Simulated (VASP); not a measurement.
A run of VASP 6.6.1 is set up as follows.

Contents of INCAR:

```
ALGO = Fast
EDIFF = 1E-7
ENCUT = 520
GGA = PE
ISIF = 2
ISMEAR = 0
ISYM = 0
LASPH = True
LCHARG = True
LELF = True
LREAL = Auto
LVHAR = True
LWAVE = False
NBANDS = 137
NELM = 80
PREC = Accurate
SIGMA = 0.1
```

Contents of KPOINTS:

```
Automatic mesh
0
Gamma
  2 2 2
  0.5 0.5 0.5
```

File POSCAR:

```
Ag6PdRh3
1.0
   -5.8855196906      4.2286122931      1.9762314514
    5.8984089342      4.2474503435     -1.9752398213
   -1.9600959715     -4.2419973517     -5.8966924605
Rh Pd Ag
6 2 12
Direct
    0.1947099721      0.3826739111      0.5741569460
    0.7086922916      0.8945437185      0.6018744761
    0.2852067716      0.0980559333      0.3809635250
    0.4142277089      0.8251621968      0.2352515470
    0.9849953934      0.0026344051      0.0014482053
    0.9122239074      0.2897415005      0.2057238977
    0.6439733892      0.5504191444      0.6947283410
    0.8427591750      0.9498720122      0.3028698120
    0.0537016572      0.3526084816      0.9028524746
    0.1054446452      0.7021083412      0.8115071166
    0.5476959958      0.8469056118      0.9007794718
    0.1490396873      0.0509888435      0.6965665273
    0.2502642348      0.7458600411      0.4997005860
    0.5993423323      0.1972024119      0.7942177814
    0.3563681273      0.4549766957      0.2972846308
    0.7556133959      0.2553150249      0.5044370161
    0.8033952145      0.5956896292      0.3972255028
    0.4510838792      0.1486750910      0.1005737672
    0.4953506064      0.5060497772     -0.0058380234
    0.9480811841      0.6509949906      0.1003078426
```

Potentials or basis: VASP PAW PBE potentials, release 64 (Rh_pv, Pd, Ag).

Run with:

```bash
$ cat potpaw_PBE.64/Rh_pv/POTCAR potpaw_PBE.64/Pd/POTCAR potpaw_PBE.64/Ag/POTCAR > POTCAR
$ mpirun -np 1 vasp_std > vasp.out
```

Task: Predict the largest force.

Result: 0.029 eV/Å.

Task: Estimate the pressure.

Result: -0.1 GPa.

Forces in eV/Å, atoms in the order of the input:
```
Rh  -0.001 -0.002 -0.029
Rh  -0.014  0.004  0.011
Rh   0.007  0.002 -0.003
Rh   0.000 -0.010  0.011
Rh  -0.004 -0.004  0.015
Rh   0.010  0.002 -0.003
Pd   0.004 -0.001  0.001
Pd  -0.001  0.004 -0.002
Ag  -0.005  0.001 -0.004
Ag   0.003  0.001  0.004
Ag   0.003  0.001 -0.002
Ag  -0.002 -0.002 -0.005
Ag   0.001  0.002  0.007
Ag   0.002 -0.002  0.002
Ag   0.007  0.006  0.003
Ag   0.000 -0.002  0.004
Ag   0.002  0.002 -0.003
Ag   0.001  0.000  0.001
Ag  -0.009 -0.001 -0.005
Ag  -0.003 -0.001 -0.003
```

Caveat: the k points lie up to 0.51 Å⁻¹ apart.

Cost: the PBE single point behind this (20 atoms in its input) took 8.7 min of wall time on one MPI rank of Intel Xeon Platinum 8124M (Skylake/Cascade Lake). The host was shared with other jobs, which can slow a run.
